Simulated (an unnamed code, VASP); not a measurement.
## C in VASP and in the unnamed code

Contents of INCAR:

```
SYSTEM = C
PREC     = Accurate       ! precision mode
ENCUT    = 600            ! plane-wave cutoff, eV
EDIFF    = 1E-7           ! SCF threshold, eV
ISMEAR   = -1             ! smearing method
SIGMA    = 0.1            ! smearing width, eV
LREAL    = .FALSE.        ! projectors in reciprocal space
LASPH    = .TRUE.         ! aspherical terms in the spheres
NELM     = 120            ! most SCF steps
ALGO     = Normal         ! electronic algorithm
ISIF     = 3              ! what is computed and relaxed
LWAVE    = .FALSE.        ! write WAVECAR
LCHARG   = .FALSE.        ! write CHGCAR
GGA      = B5             ! functional
ALDAX    = 1.0          
AGGAX    = 1.0          
AGGAC    = 1.0          
ALDAC    = 0.0          
IBRION   = 2              ! ionic algorithm
NSW      = 80             ! ionic steps
EDIFFG   = -0.01          ! ionic threshold
GGA_COMPAT= .FALSE.      
NELMIN   = 4
```

KPOINTS

```
Automatic mesh
0
G
  18 18 18
  0 0 0
```

POSCAR

```
C
1.0
    0.0000000000      1.4900140304      1.4900140304
    1.4900140304      0.0000000000      1.4900140304
    1.4900140304      1.4900140304      0.0000000000
C
1
Direct
    0.0000000000      0.0000000000      0.0000000000
```

Input for the unnamed code:

```yaml
crystal:
  lattice:
    - [0.0, 1.4900140304, 1.4900140304]
    - [1.4900140304, 0.0, 1.4900140304]
    - [1.4900140304, 1.4900140304, 0.0]
  atoms:
    - { symbol: C, position: [0.0, 0.0, 0.0] }
hamiltonian:
  xc: blyp
  pseudopotentials:
    kind: paw
    paw:
      C: "pseudopotentials/C.paw"
basis:
  ecutwfc: 420
  fft_grid_basis: typed
kpoints:
  mp_grid: { grid: [18, 18, 18], shift: [0, 0, 0] }
magnetization:
  spin_polarized: false
scf:
  occupations: { method: fermi_dirac, width: 0.1 }
relax:
  max_steps: 60
  f_tol: 0.01
  cell: {}
output:
  write_density: true
  write_potential: true
  elf: true
  volumetric_format: npy
```

Alike in both runs: task relaxation of cell and atoms; functional BLYP; k mesh 18 × 18 × 18; occupations fermi-dirac, width 0.1 eV; no spin polarisation.

```csv
,VASP,unnamed code
version,VASP 6.6.1,unnamed code
potentials or method,"VASP PAW PBE potentials, release 64 (C), cutoff 600 eV","plane waves (420 eV) with PAW, scalar-relativistic"
valence electrons in the cell,4,4
```

```tsv
	VASP	unnamed code	unnamed code less VASP
relaxed volume (Å³/atom)	8.22	8.22	+0.005
relaxed cell length with the largest relative difference (Å)	2.265	2.266	+0.0005
```

VASP's potentials were made for PBE, not for BLYP.

Noted on VASP's run: the volume moved by over 15 %.

Run times:

|  | VASP | unnamed code |
| --- | --- | --- |
| wall time | not given | 3.9 s |
| run on | 1 core | 2 threads |
| processor | Intel Xeon 8259CL | Arm Neoverse V2 |
| launch command | `mpirun -np 1 vasp_std > vasp.out` | not recorded |

Each time is that of a single run on a shared host, so it is rough. The unnamed code's time covers its whole relaxation, of 11 steps. The unnamed code was a development build. These times show the scale of the cost.
